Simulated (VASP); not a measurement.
Wanted: the native input for a VASP 6.6.1 run.

| Property | Result |
| --- | --- |
| Task | single point |
| Functional | PBE |
| Potentials or basis | VASP PAW PBE potentials, release 64 (Ca_sv, Al, O) |
| Cutoff | 520 eV |
| k mesh | 6 × 6 × 6 |
| Occupations | gaussian, width 0.2 eV |
| Spin | no spin polarisation |
| Dipole correction | no |
| Further INCAR settings | ALGO = Normal; EDIFF = 1e-07; NBANDS = 31 |

The structure of Ca2Al2O3 lies in POSCAR:

```
Ca2Al2O3
1.0
    2.6912359016      1.5544022228      4.1904402815
   -2.6964521454      1.5546212106      4.1941875421
   -0.0024098407     -3.1121468275      4.1935678761
Ca Al O
2 2 3
Direct
   -0.0000962108      0.0000412052      0.0000502239
    0.4999335011      0.5000357092      0.5000271360
    0.7573937875      0.7577449439      0.7576580513
    0.2425241569      0.2423578951      0.2423128941
    0.5002048989      0.9540473469      0.0460353565
   -0.0459633869      0.0459789454      0.5000127779
    1.0460032534      0.4997939543     -0.0460964397
```

The input as run:

INCAR

```
ALGO = Normal
EDIFF = 1E-7
ENCUT = 520
GGA = PE
ISIF = 2
ISMEAR = 0
LASPH = True
LCHARG = False
LREAL = False
LWAVE = False
NBANDS = 31
NELM = 100
PREC = Accurate
SIGMA = 0.2
```

KPOINTS

```
k-points
0
Gamma
  6 6 6
```

Potentials or basis: VASP PAW PBE potentials, release 64 (Ca_sv, Al, O).

Launch:

```console
$ cat potpaw_PBE.64/Ca_sv/POTCAR potpaw_PBE.64/Al/POTCAR potpaw_PBE.64/O/POTCAR > POTCAR
$ mpirun -np 1 vasp_std > vasp.out
```

Results of the run:

The pressure is 0.1 GPa, the largest force is 0.012 eV/Å and the band gap on the k mesh is zero (bands 22 and 23 overlap by 0.44 eV).

Wall time 2.8 min on 1 thread of Intel(R) Xeon(R) 6975P-C (Granite Rapids), on a shared host, peak memory 0.46 GiB.
